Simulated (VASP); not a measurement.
## HBr: single point with r2SCAN

The system is HBr.

```
CELL_PARAMETERS angstrom
-2.76211 2.80438 0.00000
2.76211 0.00000 3.01471
2.76211 2.80438 0.00000
ATOMIC_POSITIONS crystal
H 0.00000 0.00000 0.00000
Br 0.50000 0.00000 0.50000
```

- Program: VASP 6.6.1
- Task: single point
- Functional: r2SCAN
- Potentials or basis: VASP PAW PBE potentials, release 64 (H, Br)
- Cutoff: 550 eV
- k mesh: 11 × 11 × 11
- Occupations: gaussian, width 0.1849 eV
- Spin: no spin polarisation

- Pressure: -8.1 GPa
- Band gap on the k mesh: zero (bands 4 and 5 overlap by 0.40 eV)

Stress tensor (GPa, compression positive):
```
-10.55   0.00   0.00
  0.00  -9.13   0.00
  0.00   0.00  -4.52
```

Levels at points of the mesh, in eV from the Fermi level:
| k point | band 2 | band 3 | band 4 | band 5 | band 6 | band 7 |
| --- | --- | --- | --- | --- | --- | --- |
| (0.00, 0.00, 0.00) | -0.44 | -0.16 | -0.12 | -0.04 | 10.68 | 11.70 |

It took 7.1 min on 1 thread of Intel Xeon 8481C, with other jobs on the host, peak memory 0.26 GiB.

Caveat: the stress differs along the axes, from -11 to -5 GPa; semilocal functionals underestimate gaps, and a narrow one can read as zero; the PAW data sets were made with another functional, which shifts forces and pressure a little.
